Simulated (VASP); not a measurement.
Here is a VASP 6.6.1 calculation.

File INCAR:

```
SYSTEM = ZnCo3
PREC = Accurate
ENCUT = 600
EDIFF = 1E-6
ISMEAR = -1
SIGMA = 0.05
LREAL = .FALSE.
LASPH = .TRUE.
NELM = 200
ALGO = Normal
ISIF = 2
LWAVE = .FALSE.
LCHARG = .TRUE.
ISPIN = 2
MAGMOM = 0 1.34 -1.34 0
LORBIT = 11
NUPDOWN = 0.0
LMAXMIX = 4
GGA = CA
LELF = .TRUE.
LVHAR = .TRUE.
NBANDS = 32
GGA_COMPAT = .FALSE.
```

File KPOINTS:

```
regular mesh
0
G
  7 7 7
  0 0 0
```

POSCAR

```
ZnCo3
1.0
    0.0000000000      2.8446290000      2.8446290000
    2.8446290000      0.0000000000      2.8446290000
    2.8446290000      2.8446290000      0.0000000000
Zn Co
1 3
Direct
    0.0000000000      0.0000000000      0.0000000000
    0.2500000000      0.2500000000      0.2500000000
    0.7500000000      0.7500000000      0.7500000000
    0.5000000000      0.5000000000      0.5000000000
```

Potentials or basis: VASP PAW LDA potentials, release 64 (Zn, Co).

Run with:

```bash
$ cat potpaw_LDA.64/Zn/POTCAR potpaw_LDA.64/Co/POTCAR > POTCAR
$ mpirun -np 1 vasp_std > vasp.out
```

(1) What does it give for the pressure?

Results:

(1) -18.0 GPa.

Caveat: the cell stands under tension; the total moment is fixed, so each spin has its own Fermi level.

Timing: the LDA single point behind this (4 atoms in its input) took 2.8 min (wall time) on one MPI rank of Intel Xeon 8259CL. The host was shared with other jobs.
